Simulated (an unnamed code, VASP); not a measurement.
# One calculation of Sr2SO, two programs

```
CELL_PARAMETERS angstrom
2.01865 1.16547 6.69055
-2.01865 1.16547 6.69055
0.00000 -2.33094 6.69055
ATOMIC_POSITIONS crystal
O 0.00000 0.00000 0.00000
S 0.50000 0.50000 0.50000
Sr 0.26034 0.26034 0.26034
Sr 0.73966 0.73966 0.73966
```

Alike in both runs: task single point; functional PBE; k mesh 6 × 6 × 6; no spin polarisation.

|  | VASP | unnamed code |
| --- | --- | --- |
| version | VASP 6.6.1 | unnamed code |
| potentials or method | VASP PAW PBE potentials, release 64 (O, S, Sr_sv) | plane waves, PAW |
| plane-wave cutoff (eV) | 520 | 420 |
| occupations | gaussian, width 0.01 eV | fixed |
| valence electrons in the cell | 32 | 32 |

The unnamed code gave:

| Quantity | Value |
| --- | --- |
| gap on the k mesh at the Fermi level (eV) | 2.55 |
| pressure (GPa) | -3.2 |
| traceless stress, the component that is largest in VASP (GPa) | -0.06 |
| rms of the force components (eV/Å) | 0.045 |

Q: Estimate VASP's values.

A: gap on the k mesh at the Fermi level (eV): 2.53; pressure (GPa): -3.0; traceless stress, the component that is largest in VASP (GPa): -0.06; rms of the force components (eV/Å): 0.047.

Atom by atom the forces differ by 0.001 eV/Å (rms over components).

Cost of the runs:

|  | VASP | unnamed code |
| --- | --- | --- |
| wall time | not given | 1.9 s |
| run on | 1 core | 2 threads |
| processor | Intel Xeon 6975P-C (Granite Rapids) | Arm Neoverse V1 |
| launch command | `mpirun -np 1 vasp_std > vasp.out` | `dft run input.yaml --threads 2 --pin off --max-ram 2764MiB --backend cpu --events-out ev --progress --plain --runs-dir out` |

Each run was timed once on a shared host, so it is rough. A run may also have computed things that aren't shown. The unnamed code was a development build.
